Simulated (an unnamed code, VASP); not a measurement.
## Two plane-wave programs on Ru

File INCAR:

```
ALGO = Normal
EDIFF = 1E-6
ENCUT = 500
GGA = PE
GGA_COMPAT = False
ISIF = 2
ISMEAR = 0
LASPH = True
LCHARG = True
LELF = True
LREAL = False
LVHAR = True
LWAVE = False
NBANDS = 66
NELM = 120
PREC = Accurate
SIGMA = 0.1
```

File KPOINTS:

```
k-points
0
Gamma
  9 9 8
```

File POSCAR:

```
Ru
1.0
    5.2013076695      0.0000000000      0.0000000000
   -2.6006538347      4.5044645747      0.0000000000
    0.0000000000      0.0000000000      4.3990461380
Ru
8
Direct
    0.3333333333      0.6666666667      0.2500000000
    0.3333333333      0.1666666667      0.2500000000
    0.8333333333      0.6666666667      0.2500000000
    0.8333333333      0.1666666667      0.2500000000
    0.1666666667      0.3333333333      0.7500000000
    0.1666666667      0.8333333333      0.7500000000
    0.6666666667      0.3333333333      0.7500000000
    0.6666666667      0.8333333333      0.7500000000
```

Input for the unnamed code:

```yaml
crystal:
  lattice:
    - [5.2013076695, 0.0, 0.0]
    - [-2.6006538347, 4.5044645747, 0.0]
    - [0.0, 0.0, 4.399046138]
  atoms:
    - { symbol: Ru, position: [0.3333333333, 0.6666666667, 0.25] }
    - { symbol: Ru, position: [0.3333333333, 0.1666666667, 0.25] }
    - { symbol: Ru, position: [0.8333333333, 0.6666666667, 0.25] }
    - { symbol: Ru, position: [0.8333333333, 0.1666666667, 0.25] }
    - { symbol: Ru, position: [0.1666666667, 0.3333333333, 0.75] }
    - { symbol: Ru, position: [0.1666666667, 0.8333333333, 0.75] }
    - { symbol: Ru, position: [0.6666666667, 0.3333333333, 0.75] }
    - { symbol: Ru, position: [0.6666666667, 0.8333333333, 0.75] }
basis:
  ecutwfc: 420
kpoints:
  mp_grid: { grid: [9, 9, 8] }
hamiltonian:
  xc: pbe
scf:
  occupations: { method: gaussian, width: 0.1 }
output:
  forces: true
  stress: true
  eigenvalues: true
```

Change from the starting cell: band edges of the strained film's bulk.

Alike in both runs: task single point; functional PBE; k mesh 9 × 9 × 8; occupations gaussian, width 0.1 eV; no spin polarisation.

```csv
,VASP,unnamed code
version,VASP 6.6.1,unnamed code
potentials or method,"VASP PAW PBE potentials, release 64 (Ru_pv)","scalar-relativistic, plane waves, PAW"
plane-wave cutoff (eV),500,420
valence electrons in the cell,112,128
```

```csv
,VASP,unnamed code,unnamed code less VASP
gap on the k mesh at the Fermi level (eV),none,none,-
pressure (GPa),25.3,25.3,-0.02
"traceless stress, the component that is largest in VASP (GPa)",-25.21,-25.22,-0.005
```

A gap of «none» marks a metal or a gap that the smearing closes. VASP's potentials hold 112 valence electrons a cell and the unnamed code's 128, so a difference there can come from the potentials and not from the codes.

Cost of the runs:

|  | unnamed code | VASP |
| --- | --- | --- |
| wall time | 1 s | not given |
| run on | 8 threads | 1 core |
| processor | AMD EPYC 9R45 (Zen 5) | virtual AMD Turin |
| launch command | `dft run input.yaml --threads 8 --pin off --max-ram 20480MiB --backend cpu --events-out ev --progress --plain --runs-dir out` | `mpirun -np 1 vasp_std > vasp.out` |

Each run was timed once on a host shared with other jobs, which can slow it. A time includes anything else that the run computed. The unnamed code was a development build.
